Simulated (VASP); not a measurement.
# SiP5 (P-62m) in VASP: single point with PBE

Aim: the single point of SiP5 with PBE.

All numbers are computed with VASP 6.6.1; they aren't measurements. Logs are shortened: lines on timing, memory, paths and dates and some standing lists are left out, and cuts for length are marked.

## (1) The cell of the first run

It takes space group P-62m (No. 189, hexagonal). The conventional cell has a = 5.003 Å, b = 5.003 Å, c = 6.970 Å, α = 90.00°, β = 90.00°, γ = 120.00°. Si (site symmetry -62m) has 8 P at 2.31 to 2.69 Å within 3.1 Å. Within 3.1 Å of P (site symmetry m2m) lie 2 Si at 2.31 to 2.69 Å and 4 P at 2.52 Å. Within 2.6 Å of P (site symmetry 3m) lie 1 P at 1.95 Å and 1 Si at 2.51 Å.

The cell was generated, and may not be a known phase.

## (2) Single point, PBE

Input file INCAR:

```
SYSTEM = SiP5
PREC = Accurate
ENCUT = 500
EDIFF = 1E-6
ISMEAR = 0
SIGMA = 0.2
LREAL = .False.
LASPH = .True.
NELM = 120
ALGO = Normal
ISIF = 2
LWAVE = .False.
LCHARG = .False.
GGA = PE
NBANDS = 24
GGA_COMPAT = .False.
```

Input file KPOINTS:

```
regular mesh
0
Gamma
  4 4 3
  0 0 0
```

Input file POSCAR:

```
SiP5
1.0
    5.0026125330      0.0000000000      0.0000000000
   -2.5013062665      4.3323895389      0.0000000000
    0.0000000000      0.0000000000      6.9696213969
Si P
1 5
Direct
    0.0000000000      0.0000000000      0.5000000000
    0.4620945522      0.0000000000      0.5000000000
    0.0000000000      0.4620945522      0.5000000000
    0.5379054478      0.5379054478      0.5000000000
    0.0000000000      0.0000000000      0.1396998427
    0.0000000000      0.0000000000      0.8603001573
```

Potentials or basis: VASP PAW PBE potentials, release 64 (Si, P).

The run is started by

```bash
$ cat potpaw_PBE.64/Si/POTCAR potpaw_PBE.64/P/POTCAR > POTCAR
$ mpirun -np 1 vasp_std > vasp.out
```

OUTCAR:

```text
SYSTEM = SiP5
   PREC = Accurate
   ENCUT = 500
   EDIFF = 1E-6
   ISMEAR = 0
   LREAL = .False.
   LASPH = .True.
   NELM = 120
   ISIF = 2
   GGA = PE

 ion  position               nearest neighbor table
   1  0.000  0.000  0.500-   2 2.31   3 2.31   4 2.31   5 2.51   6 2.51   2 2.69   3 2.69   4 2.69

   2  0.462  0.000  0.500-   1 2.31   3 2.52   4 2.52   4 2.52   3 2.52   1 2.69
   3  0.000  0.462  0.500-   1 2.31   4 2.52   4 2.52   2 2.52   2 2.52   1 2.69
   4  0.538  0.538  0.500-   1 2.31   3 2.52   3 2.52   2 2.52   2 2.52   1 2.69
   5  0.000  0.000  0.140-   6 1.95   1 2.51
   6  0.000  0.000  0.860-   5 1.95   1 2.51

  LATTYP: Found a hexagonal cell.
 ALAT       =     5.0026125330
 C/A-ratio  =     1.3931963251

  Lattice vectors:

 A1 = (   5.0026125330,   0.0000000000,   0.0000000000)
 A2 = (  -2.5013062665,   4.3323895389,   0.0000000000)
 A3 = (   0.0000000000,   0.0000000000,   6.9696213969)

Analysis of symmetry for initial positions (statically):
=====================================================================
 Subroutine PRICEL returns:
 Original cell was already a primitive cell.

 Routine SETGRP: Setting up the symmetry group for a
 hexagonal supercell.

 Subroutine GETGRP returns: Found 12 space group operations
 (whereof 12 operations were pure point group operations)
 out of a pool of 24 trial point group operations.

The static configuration has the point symmetry D_3h.

Analysis of symmetry for dynamics (positions and initial velocities):
=====================================================================
 Subroutine PRICEL returns:
 Original cell was already a primitive cell.

 Routine SETGRP: Setting up the symmetry group for a
 hexagonal supercell.

 Subroutine GETGRP returns: Found 12 space group operations
 (whereof 12 operations were pure point group operations)
 out of a pool of 24 trial point group operations.

The dynamic configuration has the point symmetry D_3h.

 Subroutine INISYM returns: Found 12 space group operations
 (whereof 12 operations are pure point group operations),
 and found     1 'primitive' translations

----------------------------------------------------------------------------------------

                                     Primitive cell

  volume of cell :     151.0545

  direct lattice vectors                    reciprocal lattice vectors
     5.002612533  0.000000000  0.000000000     0.199895553  0.115409751  0.000000000
    -2.501306266  4.332389539  0.000000000     0.000000000  0.230819503  0.000000000
     0.000000000  0.000000000  6.969621397     0.000000000  0.000000000  0.143479817

  length of vectors
     5.002612533  5.002612533  6.969621397     0.230819503  0.230819503  0.143479817

  position of ions in fractional coordinates (direct lattice)
     0.000000000  0.000000000  0.500000000
     0.462094552  0.000000000  0.500000000
     1.000000000  0.462094552  0.500000000
     0.537905448  0.537905448  0.500000000
     0.000000000  0.000000000  0.139699843
     0.000000000  0.000000000  0.860300157

  ion indices of the primitive-cell ions
   primitive index   ion index
                 1           1
                 2           2
                 3           3
                 4           4
                 5           5
                 6           6

----------------------------------------------------------------------------------------

 KPOINTS: regular mesh

Automatic generation of k-mesh.
 Grid dimensions read from file:
 generate k-points for:    4    4    3

 Generating k-lattice:

  Cartesian coordinates                     Fractional coordinates (reciprocal lattice)
     0.049973888  0.028852438  0.000000000     0.250000000 -0.000000000  0.000000000
     0.000000000  0.057704876  0.000000000     0.000000000  0.250000000  0.000000000
     0.000000000  0.000000000  0.047826606     0.000000000  0.000000000  0.333333333

  Length of vectors
     0.057704876  0.057704876  0.047826606

  Shift w.r.t. Gamma in fractional coordinates (k-lattice)
     0.000000000  0.000000000  0.000000000

 Subroutine IBZKPT returns following result:
 ===========================================

 Found      8 irreducible k-points:

 Following reciprocal coordinates:
            Coordinates               Weight
  0.000000  0.000000  0.000000      1.000000
  0.250000 -0.000000  0.000000      6.000000
  0.500000 -0.000000  0.000000      3.000000
  0.250000  0.250000  0.000000      6.000000
  0.000000  0.000000  0.333333      2.000000
  0.250000 -0.000000  0.333333     12.000000
  0.500000 -0.000000  0.333333      6.000000
  0.250000  0.250000  0.333333     12.000000
   k-points           NKPTS =      8   k-points in BZ     NKDIM =      8   number of bands    NBANDS=     24
   number of dos      NEDOS =    301   number of ions     NIONS =      6
   total plane-waves  NPLWV =  69984
   dimension x,y,z NGX =    36 NGY =   36 NGZ =   54
   dimension x,y,z NGXF=    72 NGYF=   72 NGZF=  108
   ions per type =               1   5
   NGX,Y,Z   is equivalent  to a cutoff of  11.96, 11.96, 12.88 a.u.
   NGXF,Y,Z  is equivalent  to a cutoff of  23.93, 23.93, 25.76 a.u.
 SYSTEM =  SiP5
   PREC   = accura    normal or accurate (medium, high low for compatibility)
   ISTART =      0    job   : 0-new  1-cont  2-samecut
   ICHARG =      2    charge: 1-file 2-atom 10-const
   ISPIN  =      1    spin polarized calculation?
   LNONCOLLINEAR =      F non collinear calculations
   LSORBIT =      F    spin-orbit coupling
   LASPH  =      T    aspherical Exc in radial PAW
   ENCUT  =  500.0 eV  36.75 Ry    6.06 a.u.   9.12  9.12 12.71*2*pi/ulx,y,z
   NELM   =    120;   NELMIN=  2; NELMDL= -5     # of ELM steps
   EDIFF  = 0.1E-05   stopping-criterion for ELM
   LREAL  =      F    real-space projection
   EDIFFG = 0.1E-04   stopping-criterion for IOM
   NSW    =      0    number of steps for IOM
   IBRION =     -1    ionic relax: 0-MD 1-quasi-New 2-CG
   NFREE  =      0    steps in history (QN), initial steepest desc. (CG)
   ISIF   =      2    stress and relaxation
   ISYM   =      2    0-nonsym 1-usesym 2-fastsym
   POTIM  = 0.5000    time-step for ionic-motion
   TEBEG  =    0.0;   TEEND  =   0.0 temperature during run
   PSTRESS=    0.0 pullay stress
   NELECT =      29.0000    total number of electrons
   NUPDOWN=      -1.0000    fix difference up-down
   EMIN   =  10.00;   EMAX   =-10.00  energy-range for DOS
   EFERMI =   0.00;   METHOD = LEGACY
   ISMEAR =     0;   SIGMA  =   0.20  broadening in eV -4-tet -1-fermi 0-gaus
   EFERMI_NEDOS =   21; number of points for ismear=-14 and -15
   IALGO  =     38    algorithm
   IMIX   =      4    mixing-type and parameters
     AMIX     =   0.40;   BMIX     =  1.00
     AMIX_MAG =   1.60;   BMIX_MAG =  1.00
  volume/ion in A,a.u.               =      25.18       169.89
  Fermi-wavevector in a.u.,A,eV,Ry     =   0.944415  1.784686 12.135310  0.891920
  Thomas-Fermi vector in A             =   2.072218
   LORBIT       =      0    0 simple, 1 ext, 2 COOP (PROOUT), +10 PAW based schemes
   GGA     = PE    functional components
   LHFCALC =     F    Hartree Fock is set to
   AEXX    =    0.0000 exact exchange contribution
   IVDW    =     0    specifies the selected vdW correction
   LEPSILON=     F    determine dielectric tensor
   LRPA    =     F    only Hartree local field effects (RPA)
 non-spin polarized calculation
 Gauss-broadening in eV      SIGMA  =   0.20
  energy-cutoff  :      500.00
  volume of cell :      151.05
 maximum number of plane-waves:      3846
   NGX = 19   NGY = 19   NGZ = 25

 number of electron      29.0000004 magnetization

 Free energy of the ion-electron system (eV)
  ---------------------------------------------------
  ext. energy  EPLUGINS =         0.00000000
  ---------------------------------------------------
  free energy    TOTEN  =       -27.63146634 eV

  energy without entropy =      -27.60016083  energy(sigma->0) =      -27.61581359

 E-fermi :   3.2763     XC(G=0):  -8.2283

 val. band max:        2.9344972652   @ k =   0.2500  -0.0000   0.3333
 cond. band min:       3.3361280185   @ k =   0.0000   0.0000   0.0000
 fundamental gap:      0.4016307533
 Fermi energy:         3.2762915301

 k-point     1 :       0.0000    0.0000    0.0000
  band No.  band energies     occupation
      1     -11.2379      2.00000
      2      -8.9274      2.00000
      3      -5.4107      2.00000
      4      -4.8433      2.00000
      5      -4.8433      2.00000
      6      -3.3655      2.00000
[... 16 lines left out ...]
     23       9.0142      0.00000
     24       9.9424      0.00000

 k-point     2 :       0.2500   -0.0000    0.0000
  band No.  band energies     occupation
      1     -10.7901      2.00000
      2      -8.9425      2.00000
      3      -6.9647      2.00000
      4      -5.6736      2.00000
      5      -5.3034      2.00000
      6      -4.5066      2.00000
[... 16 lines left out ...]
     23       9.4429      0.00000
     24       9.4868      0.00000

 k-point     3 :       0.5000   -0.0000    0.0000
  band No.  band energies     occupation
      1      -9.6700      2.00000
      2      -9.4285      2.00000
      3      -8.4345      2.00000
      4      -6.0835      2.00000
      5      -5.1868      2.00000
      6      -4.9358      2.00000
[... 16 lines left out ...]
     23       9.4966      0.00000
     24      10.1680      0.00000

 k-point     4 :       0.2500    0.2500    0.0000
  band No.  band energies     occupation
      1      -9.9458      2.00000
      2      -9.0114      2.00000
      3      -8.0606      2.00000
      4      -7.4246      2.00000
      5      -5.1881      2.00000
      6      -2.7614      2.00000
[... 16 lines left out ...]
     23       8.7555      0.00000
     24       9.0992      0.00000

 k-point     5 :       0.0000    0.0000    0.3333
  band No.  band energies     occupation
      1     -11.1962      2.00000
      2      -9.0830      2.00000
      3      -5.1812      2.00000
      4      -4.8413      2.00000
      5      -4.8413      2.00000
      6      -3.1833      2.00000
[... 16 lines left out ...]
     23       9.0267      0.00000
     24       9.1067      0.00000

 k-point     6 :       0.2500   -0.0000    0.3333
  band No.  band energies     occupation
      1     -10.7368      2.00000
      2      -9.0623      2.00000
      3      -7.0868      2.00000
      4      -5.7946      2.00000
      5      -5.1267      2.00000
      6      -3.7142      2.00000
[... 16 lines left out ...]
     23       9.0164      0.00000
     24       9.3543      0.00000

 k-point     7 :       0.5000   -0.0000    0.3333
  band No.  band energies     occupation
      1      -9.4423      2.00000
      2      -9.4272      2.00000
      3      -8.8289      2.00000
      4      -6.1865      2.00000
      5      -5.3954      2.00000
      6      -3.7288      2.00000
[... 16 lines left out ...]
     23       9.8144      0.00000
     24      10.1847      0.00000

 k-point     8 :       0.2500    0.2500    0.3333
  band No.  band energies     occupation
      1      -9.8417      2.00000
      2      -9.0531      2.00000
      3      -8.0593      2.00000
      4      -7.8106      2.00000
      5      -4.4174      2.00000
      6      -2.5445      2.00000
[... 16 lines left out ...]
     23       8.5565      0.00000
     24       8.9586      0.00000

------------------------ aborting loop because EDIFF is reached ----------------------------------------

  FORCE on cell =-STRESS in cart. coord.  units (eV):
  Direction    XX          YY          ZZ          XY          YZ          ZX
  --------------------------------------------------------------------------------------
  -------------------------------------------------------------------------------------
  Total        0.6054000      0.6054000      0.2850067      0.0000000      0.0000000      0.0000000
  in kB        6.4212480      6.4212480      3.0229577      0.0000000      0.0000000      0.0000000
  external PRESSURE =       5.2884845 kB  Pullay stress =       0.0000000 kB

 VOLUME and BASIS-vectors are now :
 -----------------------------------------------------------------------------
  energy-cutoff  :      500.00
  volume of cell :      151.05
      direct lattice vectors                 reciprocal lattice vectors
     5.002612533  0.000000000  0.000000000     0.199895553  0.115409751  0.000000000
    -2.501306266  4.332389539  0.000000000     0.000000000  0.230819503  0.000000000
     0.000000000  0.000000000  6.969621397     0.000000000  0.000000000  0.143479817

 POSITION                                       TOTAL-FORCE (eV/Angst)
 -----------------------------------------------------------------------------------
      0.00000      0.00000      3.48481        -0.000000      0.000000      0.000000
      2.31168      0.00000      3.48481         0.009413      0.000000      0.000000
     -1.15584      2.00197      3.48481        -0.004707      0.008152      0.000000
      1.34547      2.33042      3.48481        -0.004707     -0.008152      0.000000
      0.00000      0.00000      0.97366        -0.000000      0.000000     -0.105421
      0.00000      0.00000      5.99597        -0.000000      0.000000      0.105421
 -----------------------------------------------------------------------------------
    total drift:                                0.000002      0.000003     -0.000001

  FREE ENERGIE OF THE ION-ELECTRON SYSTEM (eV)
  ---------------------------------------------------
  free  energy   TOTEN  =       -27.6314663390 eV

  energy  without entropy=      -27.6001608311  energy(sigma->0) =      -27.61581359
```

Run time: 27 s. Hardware: 1 thread of Intel Xeon 8481C, shared host; peak memory 0.25 GiB.

What came out:

* Free energy: -27.6315 eV
* Pressure: 0.5 GPa
* Largest force: 0.105 eV/Å
* Band gap on the k mesh: zero (an odd number of electrons rules out a gap without spin polarisation)

Forces in eV/Å, atoms in the order of the input:
```
Si   0.000  0.000  0.000
P    0.009  0.000  0.000
P   -0.005  0.008  0.000
P   -0.005 -0.008  0.000
P    0.000  0.000 -0.105
P    0.000  0.000  0.105
```

Stress tensor (GPa, compression positive):
```
0.64 0.00 0.00
0.00 0.64 0.00
0.00 0.00 0.30
```

Levels at points of the mesh, in eV from the Fermi level:
| k point | band 12 | band 13 | band 14 | band 15 | band 16 | band 17 |
| --- | --- | --- | --- | --- | --- | --- |
| (0.00, 0.00, 0.00) | -1.97 | -1.77 | 0.06 | 0.06 | 1.11 | 1.11 |
| (0.50, 0.00, 0.00) | -1.77 | -1.54 | -0.86 | -0.65 | -0.36 | 0.98 |

Caveat: the k points lie up to 0.36 Å⁻¹ apart, too coarse for converged energies and pressures of a metal; an odd number of electrons without spin polarisation forces a metal; a magnetic or distorted state may lie lower.

The gap in the log of VASP goes by the Fermi energy; the results here count the filled bands.